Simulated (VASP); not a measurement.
Set up this calculation in VASP 6.6.1, as the native input.

```
Task                   : relaxation of cell and atoms
Functional             : PBE
Potentials or basis    : VASP PAW PBE potentials, release 64 (Nd_3, H), 4f in core
Cutoff                 : 500 eV
k mesh                 : 8 × 8 × 4
Occupations            : gaussian, width 0.1 eV
Spin                   : no spin polarisation
Dipole correction      : no
Further INCAR settings : ALGO = Normal; EDIFF = 1e-07; IBRION = 2; EDIFFG = -0.01; NSW = 100; ISIF = 3
```

The structure of Nd2H3 lies in POSCAR:

```
Nd2H3
1.0
    2.3369526827     -2.9296720740      0.0000000000
    2.3369526827      2.9296720740      0.0000000000
    0.0000000000      0.0000000000     11.7971951898
Nd H
4 6
Direct
    0.4610519792      0.5389480208      0.0416106200
    0.5389480208      0.4610519792      0.5416106200
    0.9756717190      0.0243282810      0.2883725554
    0.0243282810      0.9756717190      0.7883725554
    0.0799383921      0.9200616079      0.9829303542
    0.9200616079      0.0799383921      0.4829303542
    0.4844455018      0.0286129345      0.1637932652
    0.5155544982      0.9713870655      0.6637932652
    0.9713870655      0.5155544982      0.1637932652
    0.0286129345      0.4844455018      0.6637932652
```

The cell was generated, and may not be a known phase.

One way to write it, as run:

INCAR

```
PREC = Accurate ; ENCUT = 500
EDIFF = 1E-7 ; ISMEAR = 0
SIGMA = 0.1 ; LREAL = False
LASPH = True ; NELM = 200
ALGO = Normal ; ISIF = 3
LWAVE = False ; LCHARG = False
GGA = PE ; IBRION = 2
NSW = 100 ; EDIFFG = -0.01
GGA_COMPAT = False ; NELMIN = 4
LMAXMIX = 6
```

KPOINTS

```
regular mesh
0
Gamma
  8 8 4
```

Potentials or basis: VASP PAW PBE potentials, release 64 (Nd_3, H), 4f in core.

Run with:

```console
$ cat potpaw_PBE.64/Nd_3/POTCAR potpaw_PBE.64/H/POTCAR > POTCAR
$ mpirun -np 1 vasp_std > vasp.out
```

Results of the run:

```
Relaxed volume                        : 16.21 Å³/atom
Relaxed cell                          : a = 3.751 Å, b = 3.751 Å, c = 11.823 Å, α = 90.00°, β = 90.00°, γ = 102.97°
Space group after relaxing (to 0.1 Å) : Cmc2_1 (No. 36)
Energy gained by relaxing             : 0.1 meV/atom
Ionic steps                           : 7
Pressure after relaxing               : 0.0 GPa
Largest force after relaxing          : 0.007 eV/Å
Band gap on the k mesh                : zero (bands 25 and 26 overlap by 0.76 eV)
```

Caveat: spin-orbit coupling is left out, which moves the levels of the heavy elements; the 4f electrons are frozen in the core, so they carry no moment and show no levels.

Wall time 9.4 min on 1 thread of Intel(R) Xeon(R) 6975P-C (Granite Rapids), on a shared host, peak memory 0.42 GiB.
